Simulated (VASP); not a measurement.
Sb3Au, 4 atoms in the cell. The typed cell holds 4 atoms: a = 5.119 Å, b = 5.119 Å, c = 5.119 Å, α = 109.47°, β = 109.47°, γ = 109.47°. 

```yaml
Program: VASP 6.6.1
Task: single point
Functional: r2SCAN
Potentials_or_basis: VASP PAW PBE potentials, release 64 (Sb, Au)
Cutoff: 520 eV
k_mesh: 4 × 4 × 4
Occupations: fermi-dirac, width 0.02 eV
Spin: no spin polarisation
Dipole_correction: no
Further_INCAR_settings: ALGO = Normal; EDIFF = 1e-07; NBANDS = 21
```

Potentials or basis: VASP PAW PBE potentials, release 64 (Sb, Au).

Launch:

```sh
$ cat potpaw_PBE.64/Sb/POTCAR potpaw_PBE.64/Au/POTCAR > POTCAR
$ cp INCAR.step1 INCAR
$ mpirun -np 1 vasp_std > vasp.out
$ cp INCAR.step2 INCAR
$ mpirun -np 1 vasp_std > vasp.out
```

Hardware: 1 thread of Intel(R) Xeon(R) Platinum 8259CL CPU @ 2.50GHz (Skylake/Cascade Lake), with other jobs on the host.

Task: Estimate the wall time of this run.

Result: Run time: 3.9 min on 1 thread of Intel(R) Xeon(R) Platinum 8259CL CPU @ 2.50GHz (Skylake/Cascade Lake), on a shared host, peak memory 0.3 GiB. Counts: k points 36.
